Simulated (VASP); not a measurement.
# Al2TeP3 (P6/mmm) in VASP: a series of runs, part 2 of 2

VASP 6.6.1. The steps go on from the part before.

## (3) Single point, PBE

This run uses another cell than the first one, of 19.02 Å³/atom.

The input, INCAR:

```
SYSTEM = Al2TeP3
PREC = Accurate ; ENCUT = 520
EDIFF = 1E-6 ; ISMEAR = 0
SIGMA = 0.1 ; LREAL = .False.
LASPH = .True. ; NELM = 80
ALGO = Normal ; ISIF = 2
LWAVE = .False. ; LCHARG = .False.
GGA = PE ; NBANDS = 22
```

The input, KPOINTS:

```
regular mesh
0
Gamma
  6 6 10
  0 0 0
```

The input, POSCAR:

```
Al2TeP3
1.0
    6.1024427837      0.0000000000      0.0000000000
   -3.0512213919      5.2848704759      0.0000000000
    0.0000000000      0.0000000000      3.5389040614
Al Te P
2 1 3
Direct
    0.3333333333      0.6666666667      0.0000000000
    0.6666666667      0.3333333333      0.0000000000
    0.0000000000      0.0000000000      0.0000000000
    0.5000000000      0.0000000000      0.5000000000
    0.5000000000      0.5000000000      0.5000000000
    0.0000000000      0.5000000000      0.5000000000
```

Potentials or basis: VASP PAW PBE potentials, release 64 (Al, Te, P).

Command:

```sh
$ cat potpaw_PBE.64/Al/POTCAR potpaw_PBE.64/Te/POTCAR potpaw_PBE.64/P/POTCAR > POTCAR
$ mpirun -np 1 vasp_std > vasp.out
```

OUTCAR:

```text
SYSTEM = Al2TeP3
   PREC = Accurate
   ENCUT = 520
   EDIFF = 1E-6
   ISMEAR = 0
   LREAL = .False.
   LASPH = .True.
   NELM = 80
   ISIF = 2
   GGA = PE

 ion  position               nearest neighbor table
   1  0.333  0.667  0.000-   6 2.50   6 2.50   4 2.50   4 2.50   5 2.50   5 2.50   3 3.52   3 3.52
                             3 3.52
   2  0.667  0.333  0.000-   6 2.50   6 2.50   4 2.50   4 2.50   5 2.50   5 2.50   3 3.52   3 3.52
                             3 3.52
   3  0.000  0.000  0.000-   1 3.52   2 3.52   2 3.52   1 3.52   2 3.52   1 3.52
   4  0.500  0.000  0.500-   1 2.50   2 2.50   1 2.50   2 2.50
   5  0.500  0.500  0.500-   1 2.50   2 2.50   1 2.50   2 2.50
   6  0.000  0.500  0.500-   1 2.50   2 2.50   1 2.50   2 2.50

  LATTYP: Found a hexagonal cell.
 ALAT       =     6.1024427837
 C/A-ratio  =     0.5799159758

  Lattice vectors:

 A1 = (   6.1024427837,   0.0000000000,   0.0000000000)
 A2 = (  -3.0512213919,   5.2848704759,   0.0000000000)
 A3 = (   0.0000000000,   0.0000000000,   3.5389040614)

Analysis of symmetry for initial positions (statically):
=====================================================================
 Subroutine PRICEL returns:
 Original cell was already a primitive cell.

 Routine SETGRP: Setting up the symmetry group for a
 hexagonal supercell.

 Subroutine GETGRP returns: Found 24 space group operations
 (whereof 24 operations were pure point group operations)
 out of a pool of 24 trial point group operations.

The static configuration has the point symmetry D_6h.

Analysis of symmetry for dynamics (positions and initial velocities):
=====================================================================
 Subroutine PRICEL returns:
 Original cell was already a primitive cell.

 Routine SETGRP: Setting up the symmetry group for a
 hexagonal supercell.

 Subroutine GETGRP returns: Found 24 space group operations
 (whereof 24 operations were pure point group operations)
 out of a pool of 24 trial point group operations.

The dynamic configuration has the point symmetry D_6h.

 Subroutine INISYM returns: Found 24 space group operations
 (whereof 24 operations are pure point group operations),
 and found     1 'primitive' translations

----------------------------------------------------------------------------------------

                                     Primitive cell

  volume of cell :     114.1318

  direct lattice vectors                    reciprocal lattice vectors
     6.102442784  0.000000000  0.000000000     0.163868804  0.094609698  0.000000000
    -3.051221392  5.284870476  0.000000000     0.000000000  0.189219396  0.000000000
     0.000000000  0.000000000  3.538904061     0.000000000  0.000000000  0.282573357

  length of vectors
     6.102442784  6.102442784  3.538904061     0.189219396  0.189219396  0.282573357

  position of ions in fractional coordinates (direct lattice)
     0.333333333  0.666666667  0.000000000
     0.666666667  0.333333333  0.000000000
     0.000000000  0.000000000  0.000000000
     0.500000000  0.000000000  0.500000000
     0.500000000  0.500000000  0.500000000
     1.000000000  0.500000000  0.500000000

  ion indices of the primitive-cell ions
   primitive index   ion index
                 1           1
                 2           2
                 3           3
                 4           4
                 5           5
                 6           6

[... 50 lines left out ...]
  0.166667  0.000000  0.300000     12.000000
  0.333333  0.000000  0.300000     12.000000
 [... further k-points ...]
   k-points           NKPTS =     42   k-points in BZ     NKDIM =     42   number of bands    NBANDS=     22
   number of dos      NEDOS =    301   number of ions     NIONS =      6
   total plane-waves  NPLWV =  64512
   dimension x,y,z NGX =    48 NGY =   48 NGZ =   28
   dimension x,y,z NGXF=    96 NGYF=   96 NGZF=   56
   ions per type =               2   1   3
   NGX,Y,Z   is equivalent  to a cutoff of  13.08, 13.08, 13.15 a.u.
   NGXF,Y,Z  is equivalent  to a cutoff of  26.15, 26.15, 26.31 a.u.
 SYSTEM =  Al2TeP3
   PREC   = accura    normal or accurate (medium, high low for compatibility)
   ISTART =      0    job   : 0-new  1-cont  2-samecut
   ICHARG =      2    charge: 1-file 2-atom 10-const
   ISPIN  =      1    spin polarized calculation?
   LNONCOLLINEAR =      F non collinear calculations
   LSORBIT =      F    spin-orbit coupling
   LASPH  =      T    aspherical Exc in radial PAW
   ENCUT  =  520.0 eV  38.22 Ry    6.18 a.u.  11.35 11.35  6.58*2*pi/ulx,y,z
   NELM   =     80;   NELMIN=  2; NELMDL= -5     # of ELM steps
   EDIFF  = 0.1E-05   stopping-criterion for ELM
   LREAL  =      F    real-space projection
   EDIFFG = 0.1E-04   stopping-criterion for IOM
   NSW    =      0    number of steps for IOM
   IBRION =     -1    ionic relax: 0-MD 1-quasi-New 2-CG
   NFREE  =      0    steps in history (QN), initial steepest desc. (CG)
   ISIF   =      2    stress and relaxation
   ISYM   =      2    0-nonsym 1-usesym 2-fastsym
   POTIM  = 0.5000    time-step for ionic-motion
   TEBEG  =    0.0;   TEEND  =   0.0 temperature during run
   PSTRESS=    0.0 pullay stress
   NELECT =      27.0000    total number of electrons
   NUPDOWN=      -1.0000    fix difference up-down
   EMIN   =  10.00;   EMAX   =-10.00  energy-range for DOS
   EFERMI =   0.00;   METHOD = LEGACY
   ISMEAR =     0;   SIGMA  =   0.10  broadening in eV -4-tet -1-fermi 0-gaus
   EFERMI_NEDOS =   21; number of points for ismear=-14 and -15
   IALGO  =     38    algorithm
   IMIX   =      4    mixing-type and parameters
     AMIX     =   0.40;   BMIX     =  1.00
     AMIX_MAG =   1.60;   BMIX_MAG =  1.00
  volume/ion in A,a.u.               =      19.02       128.37
  Fermi-wavevector in a.u.,A,eV,Ry     =   1.012497  1.913342 13.948019  1.025150
  Thomas-Fermi vector in A             =   2.145610
   LORBIT       =      0    0 simple, 1 ext, 2 COOP (PROOUT), +10 PAW based schemes
   GGA     = PE    functional components
   LHFCALC =     F    Hartree Fock is set to
   AEXX    =    0.0000 exact exchange contribution
   IVDW    =     0    specifies the selected vdW correction
   LEPSILON=     F    determine dielectric tensor
   LRPA    =     F    only Hartree local field effects (RPA)
 non-spin polarized calculation
 Gauss-broadening in eV      SIGMA  =   0.10
  energy-cutoff  :      520.00
  volume of cell :      114.13
 maximum number of plane-waves:      3097
 NGX is ok and might be reduce to    48

 number of electron      26.9999997 magnetization

 Free energy of the ion-electron system (eV)
  ---------------------------------------------------
  ext. energy  EPLUGINS =         0.00000000
  ---------------------------------------------------
  free energy    TOTEN  =       -25.13917703 eV

  energy without entropy =      -25.11841141  energy(sigma->0) =      -25.12879422

 E-fermi :   7.3454     XC(G=0): -10.2511

 val. band max:        7.3375545332   @ k =   0.3333   0.3333   0.0000
 cond. band min:       7.3532890581   @ k =   0.3333   0.1667   0.3000
 fundamental gap:      0.0157345249
 Fermi energy:         7.3454408181

 k-point     1 :       0.0000    0.0000    0.0000
  band No.  band energies     occupation
      1      -6.3000      2.00000
      2      -3.1683      2.00000
      3      -2.7531      2.00000
      4      -2.7531      2.00000
      5      -0.7586      2.00000
      6       1.8194      2.00000
[... 589 lines left out ...]
     21      13.0148      0.00000
     22      14.0065      0.00000

 [... further k-points ...]

------------------------ aborting loop because EDIFF is reached ----------------------------------------

  FORCE on cell =-STRESS in cart. coord.  units (eV):
  Direction    XX          YY          ZZ          XY          YZ          ZX
  --------------------------------------------------------------------------------------
  -------------------------------------------------------------------------------------
  Total       -0.0470040     -0.0470040     -0.0536256      0.0000000     -0.0000000      0.0000000
  in kB       -0.6598394     -0.6598394     -0.7527929      0.0000000     -0.0000000      0.0000000
  external PRESSURE =      -0.6908239 kB  Pullay stress =       0.0000000 kB

 VOLUME and BASIS-vectors are now :
 -----------------------------------------------------------------------------
  energy-cutoff  :      520.00
  volume of cell :      114.13
      direct lattice vectors                 reciprocal lattice vectors
     6.102442784  0.000000000  0.000000000     0.163868804  0.094609698  0.000000000
    -3.051221392  5.284870476  0.000000000     0.000000000  0.189219396  0.000000000
     0.000000000  0.000000000  3.538904061     0.000000000  0.000000000  0.282573357

 POSITION                                       TOTAL-FORCE (eV/Angst)
 -----------------------------------------------------------------------------------
     -0.00000      3.52325      0.00000        -0.000000      0.000000      0.000000
      3.05122      1.76162      0.00000         0.000000      0.000000     -0.000000
      0.00000      0.00000      0.00000         0.000000      0.000000      0.000000
      3.05122      0.00000      1.76945         0.000000      0.000000      0.000000
      1.52561      2.64244      1.76945         0.000000      0.000000      0.000000
     -1.52561      2.64244      1.76945         0.000000      0.000000      0.000000
 -----------------------------------------------------------------------------------
    total drift:                               -0.000000      0.000000     -0.000000

  FREE ENERGIE OF THE ION-ELECTRON SYSTEM (eV)
  ---------------------------------------------------
  free  energy   TOTEN  =       -25.1391770344 eV

  energy  without entropy=      -25.1184114111  energy(sigma->0) =      -25.12879422
```

It took 61 s on 1 thread of Intel Xeon Platinum 8488C (Sapphire Rapids), shared host; peak memory 0.29 GiB.

Results:

| Quantity | Value |
| --- | --- |
| Free energy | -25.1392 eV |
| Pressure | -0.1 GPa |
| Band gap on the k mesh | zero (an odd number of electrons rules out a gap without spin polarisation) |

Caveat: spin-orbit coupling is left out, which moves the levels of the heavy elements; an odd number of electrons without spin polarisation forces a metal; a magnetic or distorted state may lie lower.

## (4) Relaxation of cell and atoms, PBE

The input, INCAR:

```
SYSTEM = Al2TeP3
  PREC = Accurate
  ENCUT = 600
  EDIFF = 1E-6
  ISMEAR = 0
  SIGMA = 0.1
  LREAL = .False.
  LASPH = .True.
  NELM = 60
  ALGO = Normal
  ISIF = 3
  LWAVE = .False.
  LCHARG = .False.
  GGA = PE
  IBRION = 2
  NSW = 100
  EDIFFG = -0.01
```

KPOINTS is that of step 3.

The input, POSCAR:

```
Al2TeP3
1.0
    6.0352976400      0.0000000000      0.0000000000
   -3.0176488200      5.2267210700      0.0000000000
    0.0000000000      0.0000000000      3.5186575300
Al Te P
2 1 3
Direct
    0.3333333300      0.6666666700      0.0000000000
    0.6666666700      0.3333333300      0.0000000000
    0.0000000000      0.0000000000      0.0000000000
    0.5000000000      0.0000000000      0.5000000000
    0.5000000000      0.5000000000      0.5000000000
    0.0000000000      0.5000000000      0.5000000000
```

Command:

```sh
$ cat potpaw_PBE.64/Al/POTCAR potpaw_PBE.64/Te/POTCAR potpaw_PBE.64/P/POTCAR > POTCAR
$ mpirun -np 1 vasp_std > vasp.out
```

It took 2.4 min on 1 thread of Intel Xeon Platinum 8488C (Sapphire Rapids), shared host; peak memory 0.32 GiB.

The run converged. Its results:

```yaml
Free_energy: -25.1397 eV
Relaxed_volume: 19.00 Å³/atom
Relaxed_cell: a = 6.100 Å, b = 6.100 Å, c = 3.538 Å, α = 90.00°, β = 90.00°, γ = 120.00°
Space_group_after_relaxing_to_0.1_Å: P6/mmm (No. 191)
Energy_gained_by_relaxing: 3.1 meV/atom
Ionic_steps: 5
Pressure_after_relaxing: 0.0 GPa
Band_gap_on_the_k_mesh: zero (an odd number of electrons rules out a gap without spin polarisation)
```

The path:
| step | energy change (eV) | largest force (eV/Å) | pressure (GPa) | volume (Å³) |
| --- | --- | --- | --- | --- |
| 1 | 0.0000 | 0.0000 | 2.06 | 111.00 |
| 2 | -0.0146 | 0.0000 | -0.72 | 114.86 |
| 3 | -0.0174 | 0.0000 | 0.04 | 113.74 |
| 4 | -0.0184 | 0.0000 | 0.02 | 113.91 |
| 5 | -0.0186 | 0.0000 | 0.01 | 114.02 |

Final structure:
```xyz
6
Lattice="6.1001 0.0000 0.0000 -3.0501 5.2829 0.0000 0.0000 0.0000 3.5382" Properties=species:S:1:pos:R:3 pbc="T T T"
Al    0.0000    3.5219    0.0000
Al    3.0501    1.7610    0.0000
Te    0.0000    0.0000    3.5382
P     3.0501    0.0000    1.7691
P     1.5250    2.6414    1.7691
P    -1.5250    2.6414    1.7691
```

Levels at points of the mesh, in eV from the Fermi level:
```tsv
k point	band 9	band 10	band 11	band 12	band 13	band 14	band 15	band 16	band 17
(0.00, 0.00, 0.00)	-0.18	-0.18	-0.09	-0.09	0.46	1.30	1.51	2.27	2.27
(0.50, 0.00, 0.00)	-2.17	-1.89	-1.77	-1.57	-0.24	1.14	1.18	1.30	1.56
(0.00, 0.00, 0.50)	-3.37	-3.33	-3.33	-3.08	-2.50	-2.50	1.81	1.81	1.95
(0.50, 0.00, 0.50)	-3.42	-2.49	-1.43	-1.24	-0.99	-0.62	-0.27	0.02	1.55
```

Caveat: spin-orbit coupling is left out, which moves the levels of the heavy elements; an odd number of electrons without spin polarisation forces a metal; a magnetic or distorted state may lie lower.

## (5) Overview

| task | cell | k mesh | cutoff (eV) | gap on the mesh (eV) | pressure (GPa) |
| --- | --- | --- | --- | --- | --- |
| single point | a = 6.035, b = 6.035, c = 3.519 Å, angles 90.0, 90.0, 120.0°, 6 atoms | 3 × 3 × 6 | 520 | none | 2.4 |
| single point | a = 6.102, b = 6.102, c = 3.539 Å, angles 90.0, 90.0, 120.0°, 6 atoms | 6 × 6 × 10 | 520 | none | -0.1 |
| relaxation of cell and atoms | relaxed from a = 6.035, b = 6.035, c = 3.519 Å, angles 90.0, 90.0, 120.0°, 6 atoms | 6 × 6 × 10 | 600 | none | 0.0 |

Alike in all rows: level PBE; potentials or basis VASP PAW PBE potentials, release 64 (Al, Te, P); no spin polarisation; smearing gaussian 0.1 eV.

Caveats: some runs use coarse meshes; spin-orbit coupling is left out, which moves the levels of the heavy elements; an odd number of electrons without spin polarisation forces a metal; a magnetic or distorted state may lie lower.

Absolute energies hang on the potentials; compare differences alone.

The gap in the log of VASP goes by the Fermi energy; the results here count the filled bands.